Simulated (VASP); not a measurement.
**B15P16 (a cell with a defect): single point with PBE**

The system is B15P16 (a cell with a defect).

```
CELL_PARAMETERS angstrom
-4.54810 4.54810 -4.54810
4.54810 4.54810 4.54810
4.54810 -4.54810 -4.54810
ATOMIC_POSITIONS crystal
B 0.99832 0.99930 0.00001
B 0.00296 0.25386 0.75797
B 0.99880 0.49901 0.50030
B 0.00422 0.74707 0.24982
B 0.24995 0.00049 0.75020
B 0.24891 0.24686 0.50297
B 0.25091 0.75425 0.99755
B 0.50097 0.00167 0.49977
B 0.49685 0.25522 0.25051
B 0.50152 0.50192 0.00059
B 0.49556 0.74573 0.74242
B 0.74992 0.00045 0.25016
B 0.74345 0.24674 0.99746
B 0.74992 0.50046 0.75014
B 0.75640 0.75420 0.50290
P 0.00356 0.00325 0.75342
P 0.00089 0.25139 0.50360
P 0.98994 0.48922 0.24611
P 0.00024 0.74934 0.00003
P 0.25039 0.99766 0.50096
P 0.24276 0.24425 0.25417
P 0.25708 0.51162 0.00109
P 0.24943 0.75079 0.74689
P 0.49895 0.00290 0.25010
P 0.49631 0.25010 0.99933
P 0.49961 0.49999 0.74872
P 0.51010 0.75655 0.49911
P 0.74738 0.99803 0.99672
P 0.75087 0.25157 0.75164
P 0.74897 0.50096 0.50032
P 0.75247 0.74954 0.25026
```

| Property | Result |
| --- | --- |
| Program | VASP 6.6.1 |
| Task | single point |
| Functional | PBE |
| Potentials or basis | VASP PAW PBE potentials, release 64 (B, P) |
| Cutoff | 420 eV |
| k mesh | 1 × 1 × 1, shifted |
| Occupations | fermi-dirac, width 0.01 eV |
| Spin | no spin polarisation |
| Dipole correction | no |
| Further INCAR settings | LREAL = Auto; ALGO = Normal; EDIFF = 1e-06; NBANDS = 84 |

- Pressure: 0.3 GPa
- Largest force: 0.018 eV/Å
- Band gap on the k mesh: zero (an odd number of electrons rules out a gap without spin polarisation)

Forces on the atoms (eV/Å):
```
B   -0.004 -0.005 -0.002
B   -0.007  0.002  0.007
B   -0.005  0.005 -0.002
B   -0.003  0.001 -0.002
B   -0.004  0.000  0.002
B   -0.008 -0.002 -0.002
B   -0.006  0.004  0.002
B   -0.001  0.000 -0.003
B   -0.008 -0.001 -0.009
B   -0.004  0.004  0.001
B    0.003  0.003 -0.002
B    0.000  0.001 -0.001
B   -0.005  0.003 -0.003
B    0.001 -0.002 -0.001
B   -0.004  0.001 -0.001
P    0.005  0.000  0.000
P    0.004 -0.004 -0.003
P    0.016  0.000  0.008
P    0.003  0.000  0.001
P    0.003 -0.001  0.000
P    0.000  0.005 -0.002
P   -0.002 -0.007  0.001
P    0.001 -0.002 -0.001
P    0.006  0.003  0.005
P    0.007  0.000  0.000
P    0.004 -0.001 -0.001
P    0.012 -0.005 -0.001
P   -0.002 -0.002  0.001
P   -0.002  0.001 -0.002
P    0.001 -0.001  0.005
P    0.001 -0.001  0.000
```

Stress tensor (GPa, compression positive):
```
-2.74 -0.01  0.00
-0.01  3.80 -0.02
 0.00 -0.02 -0.17
```

Levels at points of the mesh, in eV from the Fermi level:
```tsv
k point	band 60	band 61	band 62	band 63	band 64	band 65
(0.25, 0.25, 0.25)	-1.49	-1.48	-0.16	0.00	0.07	2.12
```

It took 70 s on 1 thread of Intel(R) Xeon(R) Processor (Emerald Rapids) (shared host), peak memory 0.36 GiB.

Caveat: the k points lie up to 0.98 Å⁻¹ apart, too coarse for converged energies and pressures of a metal; an odd number of electrons without spin polarisation forces a metal; a magnetic or distorted state may lie lower.
